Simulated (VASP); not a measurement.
# Ga (Cmce) in VASP: vibrations by perturbation theory with LDA

Aim: the vibrations by perturbation theory of Ga with LDA.

Everything below comes from runs of VASP 6.6.1. Logs are shortened: lines on timing, memory, paths and dates and some standing lists are left out, and cuts for length are marked.

## (1) The cell of the first run

The structure is orthorhombic, space group Cmce (No. 64). Conventional cell: a = 4.446 Å, b = 7.477 Å, c = 4.427 Å, α = 90.00°, β = 90.00°, γ = 90.00°. Ga (site symmetry m) has 7 Ga at 2.45 to 2.74 Å within 3.2 Å.

## (2) Vibrations by perturbation theory, LDA

The input, INCAR:

```
SYSTEM = Ga
  PREC = Accurate
  ENCUT = 520
  EDIFF = 1E-8
  ISMEAR = -1
  SIGMA = 0.15
  LREAL = .FALSE.
  LASPH = .TRUE.
  NELM = 80
  ALGO = Normal
  ISIF = 2
  LWAVE = .FALSE.
  LCHARG = .FALSE.
  NBANDS = 34
  IBRION = 8
  NSW = 1
  KPAR = 4
```

The input, KPOINTS:

```
regular mesh
0
G
  12 12 8
  0 0 0
```

The input, POSCAR:

```
Ga
1.0
    2.2227614906     -3.7382990955      0.0000000000
    2.2227614906      3.7382990955      0.0000000000
    0.0000000000      0.0000000000      4.4271227513
Ga
4
Direct
    0.6560635421      0.3439364579      0.4141858400
    0.8439364579      0.1560635421      0.9141858400
    0.3439364579      0.6560635421      0.5858141600
    0.1560635421      0.8439364579      0.0858141600
```

Potentials or basis: VASP PAW LDA potentials, release 64 (Ga_d).

On the command line:

```
$ cat potpaw_LDA.64/Ga_d/POTCAR > POTCAR
$ mpirun -np 4 vasp_std > vasp.out
```

OUTCAR:

```text
SYSTEM = Ga
   PREC = Accurate
   ENCUT = 520
   EDIFF = 1E-8
   ISMEAR = -1
   LREAL = .FALSE.
   LASPH = .TRUE.
   NELM = 80
   ISIF = 2
   IBRION = 8
   NSW = 1

 ion  position               nearest neighbor table
   1  0.656  0.344  0.414-   3 2.45   2 2.62   2 2.62   4 2.66   4 2.66   3 2.74   3 2.74
   2  0.844  0.156  0.914-   4 2.45   1 2.62   1 2.62   3 2.66   3 2.66   4 2.74   4 2.74
   3  0.344  0.656  0.586-   1 2.45   4 2.62   4 2.62   2 2.66   2 2.66   1 2.74   1 2.74
   4  0.156  0.844  0.086-   2 2.45   3 2.62   3 2.62   1 2.66   1 2.66   2 2.74   2 2.74

  LATTYP: Found a base centered orthorhombic cell.
 ALAT       =     4.4455229812
 B/A-ratio  =     1.6818264629
 C/A-ratio  =     0.9958609527

  Lattice vectors:

 A1 = (   2.2227614906,  -3.7382990955,   0.0000000000)
 A2 = (   2.2227614906,   3.7382990955,   0.0000000000)
 A3 = (   0.0000000000,   0.0000000000,   4.4271227513)

Analysis of symmetry for initial positions (statically):
=====================================================================
 Subroutine PRICEL returns:
 Original cell was already a primitive cell.

 Routine SETGRP: Setting up the symmetry group for a
 base centered orthorhombic supercell.

 Subroutine GETGRP returns: Found  8 space group operations
 (whereof  4 operations were pure point group operations)
 out of a pool of  8 trial point group operations.

The static configuration has the point symmetry C_2h.
 The point group associated with its full space group is D_2h.

Analysis of symmetry for dynamics (positions and initial velocities):
=====================================================================
 Subroutine PRICEL returns:
 Original cell was already a primitive cell.

 Routine SETGRP: Setting up the symmetry group for a
 base centered orthorhombic supercell.

 Subroutine GETGRP returns: Found  8 space group operations
 (whereof  4 operations were pure point group operations)
 out of a pool of  8 trial point group operations.

The dynamic configuration has the point symmetry C_2h.
 The point group associated with its full space group is D_2h.

 Subroutine INISYM returns: Found  8 space group operations
 (whereof  4 operations are pure point group operations),
 and found     1 'primitive' translations

----------------------------------------------------------------------------------------

                                     Primitive cell

  volume of cell :      73.5730

  direct lattice vectors                    reciprocal lattice vectors
     2.222761491 -3.738299095  0.000000000     0.224945412 -0.133750668  0.000000000
     2.222761491  3.738299095  0.000000000     0.224945412  0.133750668  0.000000000
     0.000000000  0.000000000  4.427122751     0.000000000  0.000000000  0.225880342

  length of vectors
     4.349200935  4.349200935  4.427122751     0.261705330  0.261705330  0.225880342

  position of ions in fractional coordinates (direct lattice)
     0.656063542  0.343936458  0.414185840
     0.843936458  0.156063542  0.914185840
     0.343936458  0.656063542  0.585814160
     0.156063542  0.843936458  0.085814160

  ion indices of the primitive-cell ions
   primitive index   ion index
                 1           1
                 2           2
                 3           3
                 4           4

----------------------------------------------------------------------------------------

 KPOINTS: regular mesh

Automatic generation of k-mesh.
 Grid dimensions read from file:
 generate k-points for:   12   12    8

 Generating k-lattice:

  Cartesian coordinates                     Fractional coordinates (reciprocal lattice)
     0.018745451 -0.011145889  0.000000000     0.083333333  0.000000000  0.000000000
     0.018745451  0.011145889  0.000000000     0.000000000  0.083333333  0.000000000
     0.000000000  0.000000000  0.028235043     0.000000000  0.000000000  0.125000000

  Length of vectors
     0.021808777  0.021808777  0.028235043

[... 72 lines left out ...]
     AMIX     =   0.40;   BMIX     =  1.00
     AMIX_MAG =   1.60;   BMIX_MAG =  1.00
  volume/ion in A,a.u.               =      18.39       124.12
  Fermi-wavevector in a.u.,A,eV,Ry     =   1.458265  2.755721 28.933290  2.126537
  Thomas-Fermi vector in A             =   2.574970
   LORBIT       =      0    0 simple, 1 ext, 2 COOP (PROOUT), +10 PAW based schemes
   GGA     = CA    functional components
   LHFCALC =     F    Hartree Fock is set to
   AEXX    =    0.0000 exact exchange contribution
   IVDW    =     0    specifies the selected vdW correction
   LEPSILON=     F    determine dielectric tensor
   LRPA    =     F    only Hartree local field effects (RPA)
 non-spin polarized calculation
  energy-cutoff  :      520.00
  volume of cell :       73.57
 maximum number of plane-waves:      2016
   NGX = 17   NGY = 17   NGZ = 17

--------------------------------------- Ionic step        1  -------------------------------------------

 number of electron      52.0000020 magnetization

 Free energy of the ion-electron system (eV)
  ---------------------------------------------------
  ext. energy  EPLUGINS =         0.00000000
  ---------------------------------------------------
  free energy    TOTEN  =       -14.45914355 eV

  energy without entropy =      -14.39074654  energy(sigma->0) =      -14.42494504

 E-fermi :   5.3212     XC(G=0): -11.2907

 val. band max:        5.3197217129   @ k =  -0.3333   0.2500   0.2500
 cond. band min:       5.3573629345   @ k =   0.0833   0.0000   0.3750
 fundamental gap:      0.0376412216
 Fermi energy:         5.3211507232

 k-point     1 :       0.0000    0.0000    0.0000
  band No.  band energies     occupation
      1      -9.9946      2.00000
      2      -9.9878      2.00000
      3      -9.9547      2.00000
      4      -9.9358      2.00000
      5      -9.9048      2.00000
      6      -9.8825      2.00000
[... 877 lines left out ...]
     33      12.8315      0.00000
     34      13.8776      0.00000

 [... further k-points ...]
[... 5 lines left out ...]
  --------------------------------------------------------------------------------------
  -------------------------------------------------------------------------------------
  Total        0.0785121      0.1076239      0.0893830      0.0000000      0.0000000      0.0000000
  in kB        1.7097349      2.3436930      1.9464670      0.0000000      0.0000000      0.0000000
  external PRESSURE =       1.9999650 kB  Pullay stress =       0.0000000 kB

 VOLUME and BASIS-vectors are now :
 -----------------------------------------------------------------------------
  energy-cutoff  :      520.00
  volume of cell :       73.57
      direct lattice vectors                 reciprocal lattice vectors
     2.222761491 -3.738299095  0.000000000     0.224945412 -0.133750668  0.000000000
     2.222761491  3.738299095  0.000000000     0.224945412  0.133750668  0.000000000
     0.000000000  0.000000000  4.427122751     0.000000000  0.000000000  0.225880342

 POSITION                                       TOTAL-FORCE (eV/Angst)
 -----------------------------------------------------------------------------------
      2.22276     -1.16682      1.83365         0.000000      0.001532     -0.000194
      2.22276     -2.57147      4.04721         0.000000     -0.001532     -0.000194
      2.22276      1.16682      2.59347         0.000000     -0.001532      0.000194
      2.22276      2.57147      0.37991         0.000000      0.001532      0.000194
 -----------------------------------------------------------------------------------
    total drift:                               -0.000000     -0.000000      0.000000

  FREE ENERGIE OF THE ION-ELECTRON SYSTEM (eV)
  ---------------------------------------------------
  free  energy   TOTEN  =       -14.4591435507 eV

  energy  without entropy=      -14.3907465365  energy(sigma->0) =      -14.42494504

[... ionic steps 2 to 3 ...]

--------------------------------------- Ionic step        4  -------------------------------------------

------------------------ aborting loop because EDIFF is reached ----------------------------------------

--------------------------------------- Ionic step        5  -------------------------------------------

------------------------ aborting loop because EDIFF is reached ----------------------------------------

--------------------------------------- Ionic step        6  -------------------------------------------

 Free energy of the ion-electron system (eV)
  ---------------------------------------------------
  ---------------------------------------------------
  free energy    TOTEN  =        -0.16947865 eV

  energy without entropy =       -0.16948288

------------------------ aborting loop because EDIFF is reached ----------------------------------------

 INTERNAL STRAIN TENSOR  FOR ION    1  DIRECTION 3   (eV/Angst):
 -----------------------------------------------------------------------------
    -1.71852  0.00000  0.00000
     0.00000  2.73718 -2.61901
     0.00000 -2.92779 -0.80465

 INTERNAL STRAIN TENSOR FOR ION    4 for displacements in x,y,z  (eV/Angst):
          X           Y           Z          XY          YZ          ZX
  --------------------------------------------------------------------------------
  x     0.00000     0.00000     0.00000    -0.51924     0.00000     1.41425
  y    -3.60826     5.76991    -3.76789     0.00000    -2.48041     0.00000
  z     1.71852    -2.73718     0.80465     0.00000    -2.92779     0.00000

 SECOND DERIVATIVES (NOT SYMMETRIZED)
 ------------------------------------
               1X          1Y          1Z          2X          2Y          2Z          3X          3Y          3Z          4X          4Y          4Z
  1X    -3.587107    0.000000    0.000000   -1.246034    0.000000    0.000000    1.809567    0.000000    0.000000    3.023574    0.000000    0.000000
  1Y     0.000000   -7.009704   -1.238778    0.000000    1.566214    0.044935    0.000000    5.684766    1.225423    0.000000   -0.241276   -0.031579
  1Z     0.000000   -1.222191   -5.072780    0.000000   -0.028493    3.642083    0.000000    1.221386    0.365838    0.000000    0.029298    1.064859
  2X    -1.246034    0.000000    0.000000   -3.587107    0.000000    0.000000    3.023574    0.000000    0.000000    1.809567    0.000000    0.000000
  2Y     0.000000    1.566214   -0.044935    0.000000   -7.009704    1.238778    0.000000   -0.241276    0.031579    0.000000    5.684766   -1.225423
  2Z     0.000000    0.028493    3.642083    0.000000    1.222191   -5.072780    0.000000   -0.029298    1.064859    0.000000   -1.221386    0.365838
  3X     1.809567    0.000000    0.000000    3.023574    0.000000    0.000000   -3.587107    0.000000    0.000000   -1.246034    0.000000    0.000000
  3Y     0.000000    5.684766    1.225423    0.000000   -0.241276   -0.031579    0.000000   -7.009704   -1.238778    0.000000    1.566214    0.044935
  3Z     0.000000    1.221386    0.365838    0.000000    0.029298    1.064859    0.000000   -1.222191   -5.072780    0.000000   -0.028493    3.642083
  4X     3.023574    0.000000    0.000000    1.809567    0.000000    0.000000   -1.246034    0.000000    0.000000   -3.587107    0.000000    0.000000
  4Y     0.000000   -0.241276    0.031579    0.000000    5.684766   -1.225423    0.000000    1.566214   -0.044935    0.000000   -7.009704    1.238778
  4Z     0.000000   -0.029298    1.064859    0.000000   -1.221386    0.365838    0.000000    0.028493    3.642083    0.000000    1.222191   -5.072780

 Eigenvectors and eigenvalues of the dynamical matrix
 ----------------------------------------------------

   1 f  =    7.244481 THz    45.518416 2PiTHz  241.649874 cm-1    29.960752 meV
             X         Y         Z           dx          dy          dz
      2.222761 -1.166824  1.833652     0.000000   -0.490565   -0.096677
      2.222761 -2.571475  4.047213     0.000000    0.490565   -0.096677
      2.222761  1.166824  2.593471    -0.000000    0.490565    0.096677
      2.222761  2.571475  0.379910    -0.000000   -0.490565    0.096677
[... 71 lines left out ...]
  12 f/i=    0.008150 THz     0.051205 2PiTHz    0.271841 cm-1     0.033704 meV
             X         Y         Z           dx          dy          dz
      2.222761 -1.166824  1.833652    -0.000000    0.499999   -0.000709
      2.222761 -2.571475  4.047213    -0.000000    0.499999    0.000709
      2.222761  1.166824  2.593471    -0.000000    0.499999   -0.000709
      2.222761  2.571475  0.379910    -0.000000    0.499999    0.000709

--------------------------------------------------------------------------------------------------------

 ELASTIC MODULI CONTR FROM IONIC RELAXATION (kBar)
 Direction    XX          YY          ZZ          XY          YZ          ZX
 --------------------------------------------------------------------------------
 XX        -122.8357    195.9927    -88.9854     -0.0000      0.0000      0.0000
 YY         195.9927   -312.7223    142.2243      0.0000     -0.0000     -0.0000
 ZZ         -88.9854    142.2243    -86.4765     -0.0000      0.0000      0.0000
 XY          -0.0000      0.0000     -0.0000    -20.8373     -0.0000      0.0000
 YZ           0.0000      0.0000      0.0000     -0.0000   -192.9783      0.0000
 ZX           0.0000     -0.0000      0.0000      0.0000      0.0000    -18.0237
 --------------------------------------------------------------------------------
```

Wall time 29 min (4 MPI ranks of Intel Xeon Platinum 8259CL at 2.50GHz (Skylake/Cascade Lake), shared host); peak memory 2.2 GiB.

Results:

```
Highest phonon frequency at Γ : 242 cm⁻¹
```

Phonon frequencies in cm⁻¹ (negative: imaginary):
```csv
q point,frequencies
"(0.000, 0.000, 0.000)",0 0 0 66 97 102 118 160 192 194 219 242
```
